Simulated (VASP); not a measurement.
Input of a VASP 6.6.1 run:

File INCAR:

```
  PREC = Accurate
  ENCUT = 600
  EDIFF = 1E-6
  ISMEAR = 0
  SIGMA = 0.2
  LREAL = False
  LASPH = True
  NELM = 120
  ALGO = Normal
  ISIF = 2
  LWAVE = False
  LCHARG = False
  GGA = PE
  NBANDS = 41
  GGA_COMPAT = False
```

Contents of KPOINTS:

```
regular mesh
0
Gamma
  5 5 3
```

File POSCAR:

```
GaO3
1.0
    3.3106598687     -0.0000000025      0.0000000000
   -1.6553299322      2.8671155508      0.0000000000
    0.0000000000      0.0000000000      8.6499565593
Ga O
2 6
Direct
    0.6666666667      0.3333333333      0.7500000000
    0.3333333333      0.6666666667      0.2500000000
    0.6666666667      0.3333333333     -0.0112728208
    0.3333333333      0.6666666667      1.0112728208
    0.3333333333      0.6666666667      0.4887271792
    0.6666666667      0.3333333333      0.5112728208
    0.0000000000      0.0000000000      0.7500000000
    0.0000000000      0.0000000000      0.2500000000
```

Potentials or basis: VASP PAW PBE potentials, release 64 (Ga_d, O).

Launch:

```bash
$ cat potpaw_PBE.64/Ga_d/POTCAR potpaw_PBE.64/O/POTCAR > POTCAR
$ mpirun -np 1 vasp_std > vasp.out
```

**Question.** Estimate the pressure.

**Answer.** 0.3 GPa.

**Question.** What does it give for the band gap on the k mesh?

**Answer.** Zero (bands 31 and 32 overlap by 0.71 eV).

Stress tensor (GPa, compression positive):
```
0.17 0.00 0.00
0.00 0.17 0.00
0.00 0.00 0.43
```

Caveat: the k points lie up to 0.44 Å⁻¹ apart, too coarse for converged energies and pressures of a metal.

The PBE single point behind this (8 atoms in its input) needed 47 s on one MPI rank of Intel Xeon 8481C. The host was shared, so the time is rough.
